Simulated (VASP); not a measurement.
CaO: single point with PBE-based screened hybrid with 35 % exact exchange

Crystal: CaO.

```
CELL_PARAMETERS angstrom
0.00000 2.39755 2.39755
2.39755 0.00000 2.39755
2.39755 2.39755 0.00000
ATOMIC_POSITIONS crystal
Ca 0.00000 0.00000 0.00000
O 0.50000 0.50000 0.50000
```

```json
{"Program": "VASP 6.6.1", "Task": "single point", "Functional": "PBE-based screened hybrid with 35 % exact exchange", "Potentials or basis": "VASP PAW PBE potentials, release 64 (Ca_sv, O)", "Cutoff": "520 eV", "k mesh": "4 × 4 × 4", "Occupations": "gaussian, width 0.01 eV", "Spin": "no spin polarisation", "Dipole correction": "no", "Grid for exact exchange (PRECFOCK)": "Normal", "Share of exact exchange": "0.35", "Further INCAR settings": "ALGO = Normal; EDIFF = 1e-06; NBANDS = 15", "Screening parameter": "0.3 1/Å"}
```

The pressure is 0.2 GPa and the band gap on the k mesh is 5.63 eV (least direct gap 6.05 eV).

Levels at points of the mesh, in eV from the valence-band top:
| k point | band 4 | band 5 | band 6 | band 7 | band 8 | band 9 | band 10 | band 11 | band 12 | band 13 |
| --- | --- | --- | --- | --- | --- | --- | --- | --- | --- | --- |
| (0.00, 0.00, 0.00) | -19.78 | -17.58 | 0.00 | 0.00 | 0.00 | 6.59 | 8.62 | 8.62 | 8.62 | 10.32 |
| (0.50, 0.00, 0.00) | -19.83 | -16.06 | -2.84 | -1.27 | -1.27 | 9.48 | 10.43 | 11.14 | 11.14 | 13.49 |
| (0.50, 0.50, 0.00) | -20.03 | -17.31 | -1.45 | -0.43 | -0.43 | 5.63 | 10.67 | 11.70 | 12.55 | 12.55 |

It took 4.2 min on 1 thread of Intel Xeon 8481C (shared host), peak memory 0.26 GiB.

Caveat: the k points lie up to 0.57 Å⁻¹ apart; the PAW data sets were made with another functional, which shifts forces and pressure a little. A k mesh can miss the band edges.
